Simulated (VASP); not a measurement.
Wanted: the native input for a VASP 6.6.1 run.

```
Task                   : single point
Functional             : RPBE
Potentials or basis    : VASP PAW PBE potentials, release 64 (Co)
Cutoff                 : 520 eV
k mesh                 : 17 × 17 × 17
Occupations            : fermi-dirac, width 0.05 eV
Spin                   : collinear spin, ferromagnetic start
Starting moments       : [1.791, 1.791] μB
Dipole correction      : no
Further INCAR settings : ALGO = Normal; EDIFF = 1e-06; NBANDS = 20
```

The structure of Co lies in POSCAR:

```
Co
1.0
    0.0000000000      2.5695272909      2.5695272909
    2.5695272909      0.0000000000      2.5695272909
    2.5695272909      2.5695272909      0.0000000000
Co
2
Direct
    0.1250000000      0.1250000000      0.1250000000
    0.8750000000      0.8750000000      0.8750000000
```

This isn't the form of Co at room conditions, which is hcp.

The input as run:

INCAR

```
SYSTEM = Co
ALGO = Normal
EDIFF = 1E-6
ENCUT = 520
GGA = RP
ISIF = 2
ISMEAR = -1
ISPIN = 2
LASPH = .True.
LCHARG = .False.
LMAXMIX = 4
LORBIT = 11
LREAL = .False.
LWAVE = .False.
MAGMOM = 1.791 1.791
NBANDS = 20
NELM = 150
PREC = Accurate
SIGMA = 0.05
```

KPOINTS

```
k-points
0
Gamma
  17 17 17
  0 0 0
```

Potentials or basis: VASP PAW PBE potentials, release 64 (Co).

Launch:

```bash
$ cat potpaw_PBE.64/Co/POTCAR > POTCAR
$ mpirun -np 1 vasp_std > vasp.out
```

Results of the run:

The pressure is -0.5 GPa. The net moment is 3.49 μB per cell and the site moments are Co +1.75 μB. The valence electrons inside the program's atomic spheres are Co 8.14.

Caveat: the PAW data sets were made with another functional, which shifts forces and pressure a little.

Run time: 2.7 min on 1 thread of AMD EPYC 9R14 (Zen 4), on a shared host, peak memory 0.25 GiB.
